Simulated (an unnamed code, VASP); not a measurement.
**P2C3: VASP beside the unnamed code**

```
CELL_PARAMETERS angstrom
2.88899 0.00000 0.00000
-1.44450 2.50194 0.00000
0.00000 0.00000 6.57727
ATOMIC_POSITIONS crystal
P 0.33333 0.66667 0.21465
P 0.66667 0.33333 0.78535
C 0.33333 0.66667 0.67569
C 0.66667 0.33333 0.32431
C 0.00000 0.00000 0.00000
```

Change from the starting cell: species swapped into the Si2Rh3 type (P-3m1, No. 164).

Alike in both runs: functional PBE; k mesh 6 × 6 × 4; occupations gaussian, width 0.1 eV; no spin polarisation.

The unnamed code relaxed the structure, and its values are those at the end. VASP's run is a single point on that final structure, the one shown.

|  | VASP | unnamed code |
| --- | --- | --- |
| version | VASP 6.6.1 | unnamed code |
| potentials or method | VASP PAW PBE potentials, release 64 (P, C) | scalar-relativistic, plane waves, PAW |
| plane-wave cutoff (eV) | 600 | 420 |
| valence electrons in the cell | 22 | 22 |

|  | VASP | unnamed code | unnamed code less VASP |
| --- | --- | --- | --- |
| gap on the k mesh at the Fermi level (eV) | none | none | - |
| pressure (GPa) | -0.4 | 0.1 | +0.45 |
| rms of the force components (eV/Å) | 0.010 | 0.007 | -0.0028 |

A gap of «none» marks a metal or a gap that the smearing closes. The functional is the same, so the differences come from potentials, cutoffs and numerics.

The k mesh is coarse, so the values compare programs but aren't converged.

Time and hardware:

|  | VASP | unnamed code |
| --- | --- | --- |
| wall time | not given | 55 s |
| run on | 1 core | 1 thread |
| processor | Intel Xeon 8259CL | Intel Xeon at 2.7 GHz |
| launch command | `mpirun -np 1 vasp_std > vasp.out` | `dft run input.yaml --threads 1 --pin off --max-ram 2560MiB --backend cpu --events-out ev --progress --plain --runs-dir out` |

Each run was timed once on a shared host, so it is rough. The unnamed code's time covers its whole relaxation, of 20 steps. The unnamed code was a development build. These times show the scale of the cost.
